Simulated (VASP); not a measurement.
# CaRu (P-6m2) in VASP: further runs, part 3 of 3

VASP 6.6.1.

**4. Single point, PBE**

This run uses another cell than the first one, of 27.73 Å³/atom.

Input file INCAR:

```
PREC = Accurate
ENCUT = 500
EDIFF = 1E-6
ISMEAR = 0
SIGMA = 0.1
LREAL = False
LASPH = True
NELM = 120
ALGO = Normal
ISIF = 2
LWAVE = False
LCHARG = False
GGA = PE
NBANDS = 19
GGA_COMPAT = False
```

Input file KPOINTS:

```
regular mesh
0
Gamma
  6 6 4
```

Input file POSCAR:

```
CaRu
1.0
    3.3974490900      0.0000000000      0.0000000000
   -1.6987245400      2.9422772200      0.0000000000
    0.0000000000      0.0000000000      5.5480343600
Ca Ru
1 1
Direct
    0.3333333300      0.6666666700      0.0000000000
    0.6666666700      0.3333333300      0.5000000000
```

Potentials or basis: VASP PAW PBE potentials, release 64 (Ca_sv, Ru_pv).

Launch:

```bash
$ cat potpaw_PBE.64/Ca_sv/POTCAR potpaw_PBE.64/Ru_pv/POTCAR > POTCAR
$ mpirun -np 1 vasp_std > vasp.out
```

OUTCAR:

```text
PREC = Accurate
   ENCUT = 500
   EDIFF = 1E-6
   ISMEAR = 0
   LREAL = False
   LASPH = True
   NELM = 120
   ISIF = 2
   GGA = PE

 ion  position               nearest neighbor table
   1  0.333  0.667  0.000-
   2  0.667  0.333  0.500-

  LATTYP: Found a hexagonal cell.
 ALAT       =     3.3974490900
 C/A-ratio  =     1.6329999988

  Lattice vectors:

 A1 = (   3.3974490900,   0.0000000000,   0.0000000000)
 A2 = (  -1.6987245400,   2.9422772200,   0.0000000000)
 A3 = (   0.0000000000,   0.0000000000,   5.5480343600)

Analysis of symmetry for initial positions (statically):
=====================================================================
 Subroutine PRICEL returns:
 Original cell was already a primitive cell.

 Routine SETGRP: Setting up the symmetry group for a
 hexagonal supercell.

 Subroutine GETGRP returns: Found 12 space group operations
 (whereof 12 operations were pure point group operations)
 out of a pool of 24 trial point group operations.

The static configuration has the point symmetry D_3h.

Analysis of symmetry for dynamics (positions and initial velocities):
=====================================================================
 Subroutine PRICEL returns:
 Original cell was already a primitive cell.

 Routine SETGRP: Setting up the symmetry group for a
 hexagonal supercell.

 Subroutine GETGRP returns: Found 12 space group operations
 (whereof 12 operations were pure point group operations)
 out of a pool of 24 trial point group operations.

The dynamic configuration has the point symmetry D_3h.

 Subroutine INISYM returns: Found 12 space group operations
 (whereof 12 operations are pure point group operations),
 and found     1 'primitive' translations

----------------------------------------------------------------------------------------

                                     Primitive cell

  volume of cell :      55.4595

  direct lattice vectors                    reciprocal lattice vectors
     3.397449090  0.000000000  0.000000000     0.294338480  0.169936400  0.000000000
    -1.698724540  2.942277220  0.000000000     0.000000000  0.339872801  0.000000000
     0.000000000  0.000000000  5.548034360     0.000000000  0.000000000  0.180244017

  length of vectors
     3.397449090  3.397449087  5.548034360     0.339872801  0.339872801  0.180244017

  position of ions in fractional coordinates (direct lattice)
     0.333333330  0.666666670  0.000000000
     0.666666670  0.333333330  0.500000000

  ion indices of the primitive-cell ions
   primitive index   ion index
                 1           1
                 2           2

----------------------------------------------------------------------------------------

 KPOINTS: regular mesh

Automatic generation of k-mesh.
 Grid dimensions read from file:
 generate k-points for:    6    6    4

 Generating k-lattice:

  Cartesian coordinates                     Fractional coordinates (reciprocal lattice)
     0.049056413  0.028322733  0.000000000     0.166666667  0.000000000  0.000000000
     0.000000000  0.056645467  0.000000000     0.000000000  0.166666667  0.000000000
     0.000000000  0.000000000  0.045061004     0.000000000  0.000000000  0.250000000

  Length of vectors
     0.056645467  0.056645467  0.045061004

  Shift w.r.t. Gamma in fractional coordinates (k-lattice)
     0.000000000  0.000000000  0.000000000

 Subroutine IBZKPT returns following result:
 ===========================================

 Found     21 irreducible k-points:

 Following reciprocal coordinates:
            Coordinates               Weight
  0.000000  0.000000  0.000000      1.000000
  0.166667 -0.000000  0.000000      6.000000
  0.333333  0.000000  0.000000      6.000000
  0.500000  0.000000  0.000000      3.000000
  0.166667  0.166667  0.000000      6.000000
  0.333333  0.166667  0.000000     12.000000
[... 13 lines left out ...]
  0.333333  0.166667  0.500000     12.000000
  0.333333  0.333333  0.500000      2.000000
   k-points           NKPTS =     21   k-points in BZ     NKDIM =     21   number of bands    NBANDS=     19
   number of dos      NEDOS =    301   number of ions     NIONS =      2
   total plane-waves  NPLWV =  31360
   dimension x,y,z NGX =    28 NGY =   28 NGZ =   40
   dimension x,y,z NGXF=    56 NGYF=   56 NGZF=   80
   ions per type =               1   1
   NGX,Y,Z   is equivalent  to a cutoff of  13.70, 13.70, 11.99 a.u.
   NGXF,Y,Z  is equivalent  to a cutoff of  27.40, 27.40, 23.97 a.u.
 SYSTEM =  unknown system
   PREC   = accura    normal or accurate (medium, high low for compatibility)
   ISTART =      0    job   : 0-new  1-cont  2-samecut
   ICHARG =      2    charge: 1-file 2-atom 10-const
   ISPIN  =      1    spin polarized calculation?
   LNONCOLLINEAR =      F non collinear calculations
   LSORBIT =      F    spin-orbit coupling
   LASPH  =      T    aspherical Exc in radial PAW
   ENCUT  =  500.0 eV  36.75 Ry    6.06 a.u.   6.19  6.19 10.12*2*pi/ulx,y,z
   NELM   =    120;   NELMIN=  2; NELMDL= -5     # of ELM steps
   EDIFF  = 0.1E-05   stopping-criterion for ELM
   LREAL  =      F    real-space projection
[... 7 lines left out ...]
   TEBEG  =    0.0;   TEEND  =   0.0 temperature during run
   PSTRESS=    0.0 pullay stress
   NELECT =      24.0000    total number of electrons
   NUPDOWN=      -1.0000    fix difference up-down
   EMIN   =  10.00;   EMAX   =-10.00  energy-range for DOS
   EFERMI =   0.00;   METHOD = LEGACY
   ISMEAR =     0;   SIGMA  =   0.10  broadening in eV -4-tet -1-fermi 0-gaus
   EFERMI_NEDOS =   21; number of points for ismear=-14 and -15
   IALGO  =     38    algorithm
   IMIX   =      4    mixing-type and parameters
     AMIX     =   0.40;   BMIX     =  1.00
     AMIX_MAG =   1.60;   BMIX_MAG =  1.00
  volume/ion in A,a.u.               =      27.73       187.13
  Fermi-wavevector in a.u.,A,eV,Ry     =   1.238283  2.340016 20.862432  1.533346
  Thomas-Fermi vector in A             =   2.372815
   LORBIT       =      0    0 simple, 1 ext, 2 COOP (PROOUT), +10 PAW based schemes
   GGA     = PE    functional components
   LHFCALC =     F    Hartree Fock is set to
   AEXX    =    0.0000 exact exchange contribution
   IVDW    =     0    specifies the selected vdW correction
   LEPSILON=     F    determine dielectric tensor
   LRPA    =     F    only Hartree local field effects (RPA)
 non-spin polarized calculation
 Gauss-broadening in eV      SIGMA  =   0.10
  energy-cutoff  :      500.00
  volume of cell :       55.46
 maximum number of plane-waves:      1424
 NGX is ok and might be reduce to    28

 number of electron      23.9999997 magnetization

 Free energy of the ion-electron system (eV)
  ---------------------------------------------------
  ext. energy  EPLUGINS =         0.00000000
  ---------------------------------------------------
  free energy    TOTEN  =        -8.81508468 eV

  energy without entropy =       -8.79564442  energy(sigma->0) =       -8.80536455

 E-fermi :   3.6827     XC(G=0):  -9.5907

 val. band max:        3.6688268169   @ k =   0.1667   0.1667   0.5000
 cond. band min:       3.7262255627   @ k =   0.5000   0.0000   0.0000
 fundamental gap:      0.0573987458
 Fermi energy:         3.6826651653

 k-point     1 :       0.0000    0.0000    0.0000
  band No.  band energies     occupation
      1     -38.0182      2.00000
      2     -38.0182      2.00000
      3     -37.8501      2.00000
      4     -37.5755      2.00000
      5     -18.4542      2.00000
      6     -18.4542      2.00000
[... 11 lines left out ...]
     18       8.6306      0.00000
     19       8.6306      0.00000

 k-point     2 :       0.1667   -0.0000    0.0000
  band No.  band energies     occupation
      1     -38.0333      2.00000
      2     -38.0220      2.00000
      3     -37.8482      2.00000
      4     -37.5613      2.00000
      5     -18.5632      2.00000
      6     -18.4786      2.00000
[... 410 lines left out ...]
 k-point    21 :       0.3333    0.3333    0.5000
  band No.  band energies     occupation
      1     -38.0604      2.00000
      2     -38.0601      2.00000
      3     -37.8419      2.00000
      4     -37.5121      2.00000
      5     -18.7492      2.00000
      6     -18.7476      2.00000
[... 11 lines left out ...]
     18       8.4945      0.00000
     19      10.6852      0.00000

------------------------ aborting loop because EDIFF is reached ----------------------------------------

  FORCE on cell =-STRESS in cart. coord.  units (eV):
  Direction    XX          YY          ZZ          XY          YZ          ZX
  --------------------------------------------------------------------------------------
  -------------------------------------------------------------------------------------
  Total       -3.2937975     -3.2937975     -6.9365895     -0.0000000      0.0000000      0.0000000
  in kB      -95.1550392    -95.1550392   -200.3922338     -0.0000002      0.0000000      0.0000000
  external PRESSURE =    -130.2341041 kB  Pullay stress =       0.0000000 kB

 VOLUME and BASIS-vectors are now :
 -----------------------------------------------------------------------------
  energy-cutoff  :      500.00
  volume of cell :       55.46
      direct lattice vectors                 reciprocal lattice vectors
     3.397449090  0.000000000  0.000000000     0.294338480  0.169936400  0.000000000
    -1.698724540  2.942277220  0.000000000     0.000000000  0.339872801  0.000000000
     0.000000000  0.000000000  5.548034360     0.000000000  0.000000000  0.180244017

 POSITION                                       TOTAL-FORCE (eV/Angst)
 -----------------------------------------------------------------------------------
     -0.00000      1.96152      0.00000        -0.000000      0.000000      0.000000
      1.69872      0.98076      2.77402         0.000000      0.000000      0.000000
 -----------------------------------------------------------------------------------
    total drift:                               -0.000005      0.000003      0.000000

  FREE ENERGIE OF THE ION-ELECTRON SYSTEM (eV)
  ---------------------------------------------------
  free  energy   TOTEN  =        -8.8150846764 eV

  energy  without entropy=       -8.7956444184  energy(sigma->0) =       -8.80536455
```

Wall time 26 s (1 thread of Intel Xeon 8481C, shared host); peak memory 0.19 GiB.

Results:

```
Free energy            : -8.8151 eV
Pressure               : -13.0 GPa
Band gap on the k mesh : zero (bands 12 and 13 overlap by 0.53 eV)
```

Levels at points of the mesh, in eV from the Fermi level:
```
           k point  band 8  band 9  band 10  band 11  band 12  band 13  band 14  band 15  band 16  band 17
(0.00, 0.00, 0.00)   -4.32   -1.91    -0.58    -0.58     0.14     0.14     1.00     1.04     3.08     3.08
(0.50, 0.00, 0.00)   -1.90   -1.39    -1.26    -0.21     0.04     0.74     1.49     1.79     2.69     4.68
(0.00, 0.00, 0.50)   -3.12   -2.83    -0.96    -0.60    -0.60     0.11     0.11     2.17     3.22     3.22
(0.50, 0.00, 0.50)   -1.87   -1.71    -0.92    -0.10     0.39     0.74     1.22     1.94     2.71     4.11
```

Caveat: the stress differs along the axes, from -20 to -10 GPa.

**5. The runs side by side**

| task | cell | gap on the mesh (eV) | pressure (GPa) |
| --- | --- | --- | --- |
| single point | a = 3.129, b = 3.129, c = 4.617 Å, angles 90.0, 90.0, 120.0°, 2 atoms | none | 0.2 |
| relaxation of cell and atoms | relaxed from a = 3.397, b = 3.397, c = 5.548 Å, angles 90.0, 90.0, 120.0°, 2 atoms | none | 0.0 |
| single point | a = 3.397, b = 3.397, c = 5.548 Å, angles 90.0, 90.0, 120.0°, 2 atoms | none | -13.0 |

Alike in all rows: level PBE; potentials or basis VASP PAW PBE potentials, release 64 (Ca_sv, Ru_pv); no spin polarisation; k mesh 6 × 6 × 4; cutoff (eV) 500; smearing gaussian 0.1 eV.

Caveats: some runs use coarse meshes; the volume moved by over 15 % at a fixed basis, so the end points are rough (at least some runs); the stress differs along the axes, from -20 to -10 GPa (at least some runs).

Absolute energies hang on the potentials; compare differences alone.

The gap in the log of VASP goes by the Fermi energy; the results here count the filled bands.